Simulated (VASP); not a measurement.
# Ni in VASP: single point with PBE+U

Aim: the single point of Ni with PBE+U.

Program: VASP 6.6.1. These are calculated values, not measurements. Logs are shortened: lines on timing, memory, paths and dates and some standing lists are left out, and cuts for length are marked.

**1. The cell of the first run**

The cell holds a slab with vacuum, 4 atoms: a = 2.489 Å, b = 2.489 Å, c = 19.097 Å, α = 90.00°, β = 90.00°, γ = 120.00°.

**2. Single point, PBE+U**

Input file INCAR:

```
SYSTEM = Ni
PREC     = Accurate       ! precision mode
ENCUT    = 600            ! plane-wave cutoff, eV
EDIFF    = 1E-6           ! SCF threshold, eV
ISMEAR   = -1             ! smearing method
SIGMA    = 0.1            ! smearing width, eV
LREAL    = .FALSE.        ! projectors in reciprocal space
LASPH    = .TRUE.         ! aspherical terms in the spheres
NELM     = 200            ! most SCF steps
ALGO     = Normal         ! electronic algorithm
ISIF     = 2              ! what is computed and relaxed
LWAVE    = .FALSE.        ! write WAVECAR
LCHARG   = .FALSE.        ! write CHGCAR
LMAXMIX  = 4              ! l up to which the mixer works
LDAU     = .TRUE.         ! DFT+U
LDAUTYPE = 2            
LDAUL    = 2              ! shell
LDAUU    = 3              ! U, eV
LDAUJ    = 0            
LDAUPRINT= 1            
GGA      = PE             ! functional
NBANDS   = 28             ! bands
GGA_COMPAT= .FALSE.
```

Input file KPOINTS:

```
Automatic mesh
0
G
  8 8 1
  0 0 0
```

Input file POSCAR:

```
Ni
1.0
    2.4890160000      0.0000000000      0.0000000000
   -1.2445080000      2.1555510000      0.0000000000
    0.0000000000      0.0000000000     19.0968190000
Ni
4
Direct
    0.0000000000      0.0000000000      0.3403710000
    0.3333330000      0.6666670000      0.4467900000
    0.6666670000      0.3333330000      0.5532100000
    0.0000000000      0.0000000000      0.6596290000
```

Potentials or basis: VASP PAW PBE potentials, release 64 (Ni).

Run with:

```
$ cat potpaw_PBE.64/Ni/POTCAR > POTCAR
$ mpirun -np 1 vasp_std > vasp.out
```

OUTCAR:

```text
SYSTEM = Ni
   PREC = Accurate
   ENCUT = 600
   EDIFF = 1E-6
   ISMEAR = -1
   LREAL = .FALSE.
   LASPH = .TRUE.
   NELM = 200
   ISIF = 2
   GGA = PE

 ion  position               nearest neighbor table
   1  0.000  0.000  0.340-   2 2.49   2 2.49   2 2.49
   2  0.333  0.667  0.447-   1 2.49   1 2.49   1 2.49   3 2.49   3 2.49   3 2.49
   3  0.667  0.333  0.553-   4 2.49   4 2.49   4 2.49   2 2.49   2 2.49   2 2.49
   4  0.000  0.000  0.660-   3 2.49   3 2.49   3 2.49

  LATTYP: Found a hexagonal cell.
 ALAT       =     2.4890160000
 C/A-ratio  =     7.6724372202

  Lattice vectors:

 A1 = (   2.4890160000,   0.0000000000,   0.0000000000)
 A2 = (  -1.2445080000,   2.1555510000,   0.0000000000)
 A3 = (   0.0000000000,   0.0000000000,  19.0968190000)

Analysis of symmetry for initial positions (statically):
=====================================================================
 Subroutine PRICEL returns:
 Original cell was already a primitive cell.

 Routine SETGRP: Setting up the symmetry group for a
 hexagonal supercell.

 Subroutine GETGRP returns: Found 12 space group operations
 (whereof 12 operations were pure point group operations)
 out of a pool of 24 trial point group operations.

The static configuration has the point symmetry D_3d.

Analysis of symmetry for dynamics (positions and initial velocities):
=====================================================================
 Subroutine PRICEL returns:
 Original cell was already a primitive cell.

 Routine SETGRP: Setting up the symmetry group for a
 hexagonal supercell.

 Subroutine GETGRP returns: Found 12 space group operations
 (whereof 12 operations were pure point group operations)
 out of a pool of 24 trial point group operations.

The dynamic configuration has the point symmetry D_3d.

 Subroutine INISYM returns: Found 12 space group operations
 (whereof 12 operations are pure point group operations),
 and found     1 'primitive' translations

[... 115 lines left out ...]
   IVDW    =     0    specifies the selected vdW correction
   LEPSILON=     F    determine dielectric tensor
   LRPA    =     F    only Hartree local field effects (RPA)
 non-spin polarized calculation
  energy-cutoff  :      600.00
  volume of cell :      102.46
 maximum number of plane-waves:      3455
 NGX is ok and might be reduce to    20

atom =   1  type =  1  l = 2

 onsite density matrix

spin component  1
[... 116 lines left out ...]
  o =  0.8052  v =  0.0000  0.2437 -0.0000 -0.0000 -0.9699  0.0000  0.0000  0.0000  0.0000  0.0000      0.0000  0.0000  0.0000  0.0000  0.0000  0.0000  0.0000  0.0000  0.0000  0.0000
  o =  0.8052  v =  0.0000  0.0000  0.0000  0.0000  0.0000  0.0000  0.2437 -0.0000 -0.0000 -0.9699      0.0000  0.0000  0.0000  0.0000  0.0000  0.0000  0.0000  0.0000  0.0000  0.0000
  o =  0.8052  v =  0.0000  0.0000  0.0000  0.0000  0.0000 -0.9699  0.0000  0.0000  0.2437 -0.0000      0.0000  0.0000  0.0000  0.0000  0.0000  0.0000  0.0000  0.0000  0.0000  0.0000
  o =  0.8052  v = -0.9699  0.0000  0.0000  0.2437 -0.0000  0.0000  0.0000  0.0000  0.0000  0.0000      0.0000  0.0000  0.0000  0.0000  0.0000  0.0000  0.0000  0.0000  0.0000  0.0000
  o =  0.8444  v =  0.0000  0.0000  1.0000 -0.0000 -0.0000  0.0000  0.0000  0.0000  0.0000  0.0000      0.0000  0.0000  0.0000  0.0000  0.0000  0.0000  0.0000  0.0000  0.0000  0.0000
  o =  0.8444  v =  0.0000  0.0000  0.0000  0.0000  0.0000  0.0000  0.0000  1.0000 -0.0000 -0.0000      0.0000  0.0000  0.0000  0.0000  0.0000  0.0000  0.0000  0.0000  0.0000  0.0000
  o =  0.8964  v =  0.0000  0.9699 -0.0000  0.0000  0.2437  0.0000  0.0000  0.0000  0.0000  0.0000      0.0000  0.0000  0.0000  0.0000  0.0000  0.0000  0.0000  0.0000  0.0000  0.0000
  o =  0.8964  v =  0.0000  0.0000  0.0000  0.0000  0.0000  0.0000  0.9699 -0.0000  0.0000  0.2437      0.0000  0.0000  0.0000  0.0000  0.0000  0.0000  0.0000  0.0000  0.0000  0.0000
  o =  0.8964  v = -0.2437  0.0000 -0.0000 -0.9699  0.0000  0.0000  0.0000  0.0000  0.0000  0.0000      0.0000  0.0000  0.0000  0.0000  0.0000  0.0000  0.0000  0.0000  0.0000  0.0000
  o =  0.8964  v =  0.0000  0.0000  0.0000  0.0000  0.0000 -0.2437  0.0000 -0.0000 -0.9699  0.0000      0.0000  0.0000  0.0000  0.0000  0.0000  0.0000  0.0000  0.0000  0.0000  0.0000

 number of electron      40.0000016 magnetization

 Free energy of the ion-electron system (eV)
  ---------------------------------------------------
  ext. energy  EPLUGINS =         0.00000000
  ---------------------------------------------------
  free energy    TOTEN  =       -12.58185967 eV

  energy without entropy =      -12.24166608  energy(sigma->0) =      -12.41176288

 E-fermi :   0.7992     XC(G=0):  -6.5677

 val. band max:        0.7828861775   @ k =   0.2500   0.2500   0.0000
 cond. band min:       0.8156691974   @ k =   0.3750   0.0000   0.0000
 fundamental gap:      0.0327830199
 Fermi energy:         0.7991730336

 k-point     1 :       0.0000    0.0000    0.0000
  band No.  band energies     occupation
      1      -6.9369      2.00000
      2      -5.6375      2.00000
      3      -4.1229      2.00000
      4      -3.5026      2.00000
      5      -1.1346      2.00000
      6      -1.1319      2.00000
[... 299 lines left out ...]
     27       9.4449      0.00000
     28       9.8003      0.00000

------------------------ aborting loop because EDIFF is reached ----------------------------------------

  FORCE on cell =-STRESS in cart. coord.  units (eV):
  Direction    XX          YY          ZZ          XY          YZ          ZX
  --------------------------------------------------------------------------------------
  -------------------------------------------------------------------------------------
  Total       -3.5759521     -3.5759518     -2.1002350      0.0000000      0.0000000      0.0000000
  in kB      -55.9184662    -55.9184617    -32.8421395      0.0000000      0.0000000      0.0000000
  external PRESSURE =     -48.2263558 kB  Pullay stress =       0.0000000 kB

 VOLUME and BASIS-vectors are now :
 -----------------------------------------------------------------------------
  energy-cutoff  :      600.00
  volume of cell :      102.46
      direct lattice vectors                 reciprocal lattice vectors
     2.489016000  0.000000000  0.000000000     0.401765196  0.231959253  0.000000000
    -1.244508000  2.155551000  0.000000000     0.000000000  0.463918506  0.000000000
     0.000000000  0.000000000 19.096819000     0.000000000  0.000000000  0.052364742

 POSITION                                       TOTAL-FORCE (eV/Angst)
 -----------------------------------------------------------------------------------
      0.00000      0.00000      6.50000        -0.000000      0.000000      0.338989
     -0.00000      1.43703      8.53227        -0.000000     -0.000000     -0.000976
      1.24451      0.71852     10.56455         0.000000      0.000000      0.000976
      0.00000      0.00000     12.59682         0.000000     -0.000000     -0.338989
 -----------------------------------------------------------------------------------
    total drift:                                0.000000     -0.000000      0.000000

  FREE ENERGIE OF THE ION-ELECTRON SYSTEM (eV)
  ---------------------------------------------------
  free  energy   TOTEN  =       -12.5818596716 eV

  energy  without entropy=      -12.2416660796  energy(sigma->0) =      -12.41176288
```

stdout:

```text
POSCAR found type information on POSCAR Ni
 POSCAR found :  1 types and       4 ions
 scaLAPACK will be used
 LDA part: xc-table for (Slater+PW92), standard interpolation
 POSCAR, INCAR and KPOINTS ok, starting setup
 FFT: planning ... GRIDC
 FFT: planning ... GRID_SOFT
 FFT: planning ... GRID
 WAVECAR not read
 entering main loop
```

It took 54 s on 1 thread of Intel Xeon 8481C, shared host; peak memory 0.24 GiB.

Results:

```yaml
Free_energy: -12.5819 eV
Largest_force: 0.339 eV/Å
Band_gap_on_the_k_mesh: zero (bands 20 and 21 overlap by 0.70 eV)
```

Forces in eV/Å, atoms in the order of the input:
```
Ni   0.000  0.000  0.339
Ni   0.000  0.000 -0.001
Ni   0.000  0.000  0.001
Ni   0.000  0.000 -0.339
```

Levels at points of the mesh, in eV from the Fermi level:
```csv
k point,band 18,band 19,band 20,band 21,band 22,band 23
"(0.00, 0.00, 0.00)",-0.74,-0.74,-0.35,-0.35,-0.13,-0.13
"(0.50, 0.00, 0.00)",0.04,0.17,0.20,1.35,2.52,3.19
```

Eigenvalues of the final occupation matrices:
```
    site  spin  trace               eigenvalues
site 1 d     1   4.25  0.81 0.81 0.84 0.90 0.90
site 1 d     2   4.25  0.81 0.81 0.84 0.90 0.90
site 2 d     1   4.25  0.81 0.82 0.82 0.89 0.89
site 2 d     2   4.25  0.81 0.82 0.82 0.89 0.89
site 3 d     1   4.25  0.81 0.82 0.82 0.89 0.89
site 3 d     2   4.25  0.81 0.82 0.82 0.89 0.89
site 4 d     1   4.25  0.81 0.81 0.84 0.90 0.90
site 4 d     2   4.25  0.81 0.81 0.84 0.90 0.90
```

Caveat: the k points lie up to 0.36 Å⁻¹ apart, too coarse for converged energies and pressures of a metal; there is no dipole correction, which matters where the two faces differ; the run has no spin polarisation; U without spin polarisation on a metal has little footing; the U is typed as a test and isn't derived for this compound. Spin polarisation is off, so any magnetic state and its effect on volume and gap are missing.

The gap in the log of VASP goes by the Fermi energy; the results here count the filled bands.